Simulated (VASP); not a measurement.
# NbCrCl (P4/nmm) in VASP: further runs, part 2 of 2

VASP 6.6.1. Earlier steps stand in the parts before.

**4. Single point, PBE, collinear spin, antiferromagnetic start**

This run uses another cell than the first one, of 19.02 Å³/atom.

Input file INCAR:

```
SYSTEM = NbCrCl
ALGO = Normal
EDIFF = 1E-6
ENCUT = 520
GGA = PE
ISIF = 2
ISMEAR = 0
ISPIN = 2
LASPH = .TRUE.
LCHARG = .FALSE.
LMAXMIX = 4
LORBIT = 11
LREAL = .FALSE.
LWAVE = .FALSE.
MAGMOM = 0 0 -3 3 0 0
NBANDS = 45
NELM = 150
PREC = Accurate
SIGMA = 0.1
```

Input file KPOINTS:

```
k-points
0
G
  4 4 2
  0 0 0
```

Input file POSCAR:

```
NbCrCl
1.0
    3.8951540000      0.0000000000      0.0000000000
    0.0000000000      3.8951540000      0.0000000000
    0.0000000000      0.0000000000      7.5221150000
Nb Cr Cl
2 2 2
Direct
    0.5000000000      0.0000000000      0.2308650000
    0.0000000000      0.5000000000      0.7691350000
    0.5000000000      0.5000000000      0.0000000000
    0.0000000000      0.0000000000      0.0000000000
    0.0000000000      0.5000000000      0.3545059900
    0.5000000000      0.0000000000      0.6454940100
```

Started as:

```
cat potpaw_PBE.64/Nb_sv/POTCAR potpaw_PBE.64/Cr_pv/POTCAR potpaw_PBE.64/Cl/POTCAR > POTCAR
mpirun -np 1 vasp_std > vasp.out
```

Wall time 7.3 min (1 thread of Intel Xeon 8259CL, shared host); peak memory 0.3 GiB.

The run converged. Its results:

```yaml
Free_energy: -41.1585 eV
Pressure: -8.7 GPa
Largest_force: 0.797 eV/Å
Band_gap_on_the_k_mesh: zero (filled and empty bands overlap)
Net_moment: 0.00 μB per cell
Site_moments: Nb +0.00; Cr -0.65, +0.65; Cl +0.00 μB
Valence_electrons_inside_the_program's_atomic_spheres: Nb 10.66; Cr 10.86; Cl 5.07
```

Forces in eV/Å, atoms in the order of the input:
```
Nb   0.000  0.000 -0.430
Nb   0.000  0.000  0.430
Cr   0.000  0.000  0.000
Cr   0.000  0.000  0.000
Cl   0.000  0.000  0.797
Cl   0.000  0.000 -0.797
```

Stress tensor (GPa, compression positive):
```
-12.49   0.00   0.00
  0.00 -12.49   0.00
  0.00   0.00  -1.14
```

Levels at points of the mesh, in eV from the Fermi level:
Spin up:
| k point | band 28 | band 29 | band 30 | band 31 | band 32 | band 33 | band 34 | band 35 | band 36 | band 37 |
| --- | --- | --- | --- | --- | --- | --- | --- | --- | --- | --- |
| (0.00, 0.00, 0.00) | -1.53 | -1.10 | -1.07 | -0.16 | -0.16 | 0.84 | 0.92 | 1.59 | 1.65 | 1.65 |
| (0.50, 0.00, 0.00) | -0.93 | -0.42 | -0.35 | -0.27 | -0.20 | -0.11 | 0.02 | 1.17 | 1.47 | 1.95 |
| (0.50, 0.50, 0.00) | -0.51 | -0.42 | -0.29 | -0.13 | 0.07 | 0.27 | 0.27 | 1.67 | 1.84 | 1.84 |
| (0.00, 0.00, 0.50) | -1.56 | -1.25 | -0.70 | -0.21 | -0.21 | 0.11 | 0.86 | 1.65 | 1.73 | 1.73 |
| (0.50, 0.00, 0.50) | -1.11 | -0.61 | -0.41 | -0.32 | -0.26 | -0.07 | 0.11 | 1.34 | 1.66 | 1.96 |
| (0.50, 0.50, 0.50) | -0.19 | -0.11 | 0.18 | 0.26 | 0.26 | 0.41 | 0.41 | 1.50 | 1.62 | 1.62 |
Spin down:
| k point | band 30 | band 31 | band 32 | band 33 | band 34 | band 35 |
| --- | --- | --- | --- | --- | --- | --- |
| (0.00, 0.00, 0.00) | -1.07 | -0.16 | -0.16 | 0.84 | 0.92 | 1.59 |
| (0.50, 0.00, 0.00) | -0.35 | -0.27 | -0.20 | -0.11 | 0.02 | 1.17 |
| (0.50, 0.50, 0.00) | -0.29 | -0.13 | 0.07 | 0.27 | 0.27 | 1.67 |
| (0.00, 0.00, 0.50) | -0.70 | -0.21 | -0.21 | 0.11 | 0.86 | 1.65 |
| (0.50, 0.00, 0.50) | -0.41 | -0.32 | -0.26 | -0.07 | 0.11 | 1.34 |
| (0.50, 0.50, 0.50) | 0.18 | 0.26 | 0.26 | 0.41 | 0.41 | 1.50 |

Caveat: the k points lie up to 0.42 Å⁻¹ apart.

**5. Single point, PBE, collinear spin, antiferromagnetic start**

Input file INCAR:

```
SYSTEM = NbCrCl
PREC     = Accurate       ! precision mode
ENCUT    = 520            ! plane-wave cutoff, eV
EDIFF    = 1E-7           ! SCF threshold, eV
ISMEAR   = 0              ! smearing method
SIGMA    = 0.1            ! smearing width, eV
LREAL    = .FALSE.        ! projectors in reciprocal space
LASPH    = .TRUE.         ! aspherical terms in the spheres
NELM     = 150            ! most SCF steps
ALGO     = Normal         ! electronic algorithm
ISIF     = 2              ! what is computed and relaxed
LWAVE    = .FALSE.        ! write WAVECAR
LCHARG   = .FALSE.        ! write CHGCAR
ISPIN    = 2              ! spin polarisation
MAGMOM   = 0 0 -3 3 0 0   ! initial moments
LORBIT   = 11             ! projections on sites
LMAXMIX  = 4              ! l up to which the mixer works
GGA      = PE             ! functional
NBANDS   = 45             ! bands
```

Input file KPOINTS:

```
Automatic mesh
0
G
  4 4 2
  0 0 0
```

Input file POSCAR:

```
NbCrCl
1.0
    3.2472894266      0.0000000000      0.0000000000
    0.0000000000      3.2472894266      0.0000000000
    0.0000000000      0.0000000000     10.9087065482
Nb Cr Cl
2 2 2
Direct
    0.5000000000      0.0000000000      0.1968825869
    0.0000000000      0.5000000000      0.8031174131
    0.5000000000      0.5000000000      0.0000000000
    0.0000000000      0.0000000000      0.0000000000
    0.0000000000      0.5000000000      0.3239284090
    0.5000000000      0.0000000000      0.6760715910
```

Started as:

```
cat potpaw_PBE.64/Nb_sv/POTCAR potpaw_PBE.64/Cr_pv/POTCAR potpaw_PBE.64/Cl/POTCAR > POTCAR
mpirun -np 1 vasp_std > vasp.out
```

It took 5.1 min on 1 thread of Intel Xeon 8259CL, shared host; peak memory 0.29 GiB.

It converged, with:

| Item | Value |
| --- | --- |
| Free energy | -43.9301 eV |
| Pressure | -0.2 GPa |
| Largest force | 0.022 eV/Å |
| Band gap on the k mesh | zero (filled and empty bands overlap) |
| Net moment | 0.00 μB per cell |
| Valence electrons inside the program's atomic spheres | Nb 10.61; Cr 11.17; Cl 5.11 |

Forces in eV/Å, atoms in the order of the input:
```
Nb   0.000  0.000 -0.022
Nb   0.000  0.000  0.022
Cr   0.000  0.000  0.000
Cr   0.000  0.000  0.000
Cl   0.000  0.000 -0.004
Cl   0.000  0.000  0.004
```

Levels at points of the mesh, in eV from the Fermi level:
Spin up:
```csv
k point,band 28,band 29,band 30,band 31,band 32,band 33,band 34,band 35,band 36,band 37
"(0.00, 0.00, 0.00)",-2.04,-1.79,-1.79,-0.84,0.24,0.48,0.95,0.95,1.67,1.76
"(0.50, 0.00, 0.00)",-1.74,-0.89,-0.89,-0.29,-0.29,-0.27,-0.27,1.08,1.08,1.50
"(0.50, 0.50, 0.00)",-1.21,-0.59,-0.59,0.12,0.12,1.15,1.15,1.78,1.78,2.00
"(0.00, 0.00, 0.50)",-1.89,-1.79,-1.79,-1.13,0.27,0.49,0.95,0.95,1.67,1.76
"(0.50, 0.00, 0.50)",-1.72,-0.89,-0.89,-0.29,-0.29,-0.28,-0.28,1.09,1.09,1.51
"(0.50, 0.50, 0.50)",-1.21,-0.52,-0.52,0.11,0.11,1.15,1.15,1.62,1.62,2.00
```
Spin down:
```
           k point  band 28  band 29  band 30  band 31  band 32  band 33  band 34  band 35  band 36  band 37
(0.00, 0.00, 0.00)    -2.04    -1.79    -1.79    -0.84     0.24     0.48     0.95     0.95     1.67     1.76
(0.50, 0.00, 0.00)    -1.74    -0.89    -0.89    -0.29    -0.29    -0.27    -0.27     1.08     1.08     1.50
(0.50, 0.50, 0.00)    -1.21    -0.59    -0.59     0.12     0.12     1.15     1.15     1.78     1.78     2.00
(0.00, 0.00, 0.50)    -1.89    -1.79    -1.79    -1.13     0.27     0.49     0.95     0.95     1.67     1.76
(0.50, 0.00, 0.50)    -1.72    -0.89    -0.89    -0.29    -0.29    -0.28    -0.28     1.09     1.09     1.51
(0.50, 0.50, 0.50)    -1.21    -0.52    -0.52     0.11     0.11     1.15     1.15     1.62     1.62     2.00
```

Caveat: the k points lie up to 0.48 Å⁻¹ apart, too coarse for converged energies and pressures of a metal; the moments typed at the start vanished in this run; this functional lacks dispersion, which binds layers or chains, so the pressure and a relaxed spacing across them are unreliable.

**6. Single point, PBE**

This run uses another cell than the first one, of 19.42 Å³/atom.

Input file INCAR:

```
  ALGO = Normal
  EDIFF = 1E-6
  ENCUT = 520
  GGA = PE
  ISIF = 2
  ISMEAR = 0
  LASPH = T
  LCHARG = F
  LREAL = F
  LWAVE = F
  NBANDS = 41
  NELM = 60
  PREC = Accurate
  SIGMA = 0.1
```

Input file KPOINTS:

```
k-points
0
Gamma
  12 12 4
```

Input file POSCAR:

```
NbCrCl
1.0
    3.2435385844      0.0000000000      0.0000000000
    0.0000000000      3.2435385844      0.0000000000
    0.0000000000      0.0000000000     11.0736152607
Nb Cr Cl
2 2 2
Direct
    0.5000000000      0.0000000000      0.1935172718
    0.0000000000      0.5000000000      0.8064827282
    0.5000000000      0.5000000000      0.0000000000
    0.0000000000      0.0000000000      0.0000000000
    0.0000000000      0.5000000000      0.3199850769
    0.5000000000      0.0000000000      0.6800149231
```

Potentials or basis: VASP PAW PBE potentials, release 64 (Nb_sv, Cr_pv, Cl).

Started as:

```
cat potpaw_PBE.64/Nb_sv/POTCAR potpaw_PBE.64/Cr_pv/POTCAR potpaw_PBE.64/Cl/POTCAR > POTCAR
mpirun -np 1 vasp_std > vasp.out
```

OUTCAR:

```text
EDIFF = 1E-6
   ENCUT = 520
   GGA = PE
   ISIF = 2
   ISMEAR = 0
   LASPH = T
   LREAL = F
   NELM = 60
   PREC = Accurate

 ion  position               nearest neighbor table
   1  0.500  0.000  0.194-   5 2.69   5 2.69   5 2.69   5 2.69   4 2.69   4 2.69   3 2.69   3 2.69

   2  0.000  0.500  0.806-   6 2.69   6 2.69   6 2.69   6 2.69   4 2.69   3 2.69   3 2.69   4 2.69

   3  0.500  0.500  0.000-   4 2.29   4 2.29   4 2.29   4 2.29   2 2.69   2 2.69   1 2.69   1 2.69
[... 1270 lines left out ...]
  -------------------------------------------------------------------------------------
  Total       -0.1550159     -0.1550159     -0.1278922      0.0000000      0.0000000      0.0000000
  in kB       -2.1318632     -2.1318632     -1.7588423      0.0000000      0.0000000      0.0000000
  external PRESSURE =      -2.0075229 kB  Pullay stress =       0.0000000 kB

 VOLUME and BASIS-vectors are now :
 -----------------------------------------------------------------------------
  energy-cutoff  :      520.00
  volume of cell :      116.50
      direct lattice vectors                 reciprocal lattice vectors
     3.243538584  0.000000000  0.000000000     0.308305258  0.000000000  0.000000000
     0.000000000  3.243538584  0.000000000     0.000000000  0.308305258  0.000000000
     0.000000000  0.000000000 11.073615261     0.000000000  0.000000000  0.090304745

 POSITION                                       TOTAL-FORCE (eV/Angst)
 -----------------------------------------------------------------------------------
      1.62177      0.00000      2.14294         0.000000      0.000000     -0.019209
      0.00000      1.62177      8.93068        -0.000000      0.000000      0.019209
      1.62177      1.62177      0.00000         0.000000     -0.000000      0.000000
      0.00000      0.00000      0.00000        -0.000000      0.000000      0.000000
      0.00000      1.62177      3.54339        -0.000000      0.000000      0.000126
      1.62177      0.00000      7.53022         0.000000      0.000000     -0.000126
 -----------------------------------------------------------------------------------
    total drift:                                0.000000     -0.000000      0.000000

  FREE ENERGIE OF THE ION-ELECTRON SYSTEM (eV)
  ---------------------------------------------------
  free  energy   TOTEN  =       -44.0851838034 eV

  energy  without entropy=      -44.0612776408  energy(sigma->0) =      -44.07323072
```

It took 8.4 min on 1 thread of Intel Xeon 8259CL, shared host; peak memory 0.45 GiB.

Results:

```
Free energy            : -44.0852 eV
Pressure               : -0.2 GPa
Largest force          : 0.019 eV/Å
Band gap on the k mesh : zero (bands 32 and 33 overlap by 0.64 eV)
```

Forces in eV/Å, atoms in the order of the input:
```
Nb   0.000  0.000 -0.019
Nb   0.000  0.000  0.019
Cr   0.000  0.000  0.000
Cr   0.000  0.000  0.000
Cl   0.000  0.000  0.000
Cl   0.000  0.000  0.000
```

Levels at points of the mesh, in eV from the Fermi level:
```tsv
k point	band 30	band 31	band 32	band 33	band 34	band 35
(0.00, 0.00, 0.00)	-1.71	-0.77	0.33	0.60	1.05	1.05
(0.50, 0.00, 0.00)	-0.79	-0.19	-0.19	-0.16	-0.16	1.19
(0.50, 0.50, 0.00)	-0.49	0.22	0.22	1.26	1.26	1.87
(0.00, 0.00, 0.50)	-1.71	-1.03	0.37	0.60	1.05	1.05
(0.50, 0.00, 0.50)	-0.79	-0.19	-0.19	-0.17	-0.17	1.20
(0.50, 0.50, 0.50)	-0.43	0.21	0.21	1.26	1.26	1.74
```

Caveat: this functional lacks dispersion, which binds layers or chains, so the pressure and a relaxed spacing across them are unreliable; the run has no spin polarisation. With open d or f shells a metallic result of PBE can be an artefact of self-interaction; +U or a hybrid may open a gap.

**7. Summary**

```csv
task,spin,cell,k mesh,cutoff (eV),gap on the mesh (eV),pressure (GPa),largest force (eV/Å)
single point,off,"a = 3.241, b = 3.241, c = 10.935 Å, 6 atoms, atomic positions A",6 × 6 × 2,520,none,-0.2,0.02
relaxation of cell and atoms,off,"relaxed from a = 3.247, b = 3.247, c = 10.909 Å, 6 atoms, atomic positions B",6 × 6 × 2,600,none,0.0,0.01
single point,"collinear, antiferromagnetic start","a = 3.895, b = 3.895, c = 7.522 Å, 6 atoms, atomic positions C",4 × 4 × 2,520,none,-8.7,0.80
single point,off,"a = 3.244, b = 3.244, c = 11.074 Å, 6 atoms, atomic positions D",12 × 12 × 4,520,none,-0.2,0.02
```

Alike in all rows: level PBE; potentials or basis VASP PAW PBE potentials, release 64 (Nb_sv, Cr_pv, Cl); smearing gaussian 0.1 eV.

Caveats: some runs use coarse meshes; this functional lacks dispersion, which binds layers or chains, so the pressure and a relaxed spacing across them are unreliable (at least some runs).

Absolute energies hang on the potentials; compare differences alone.
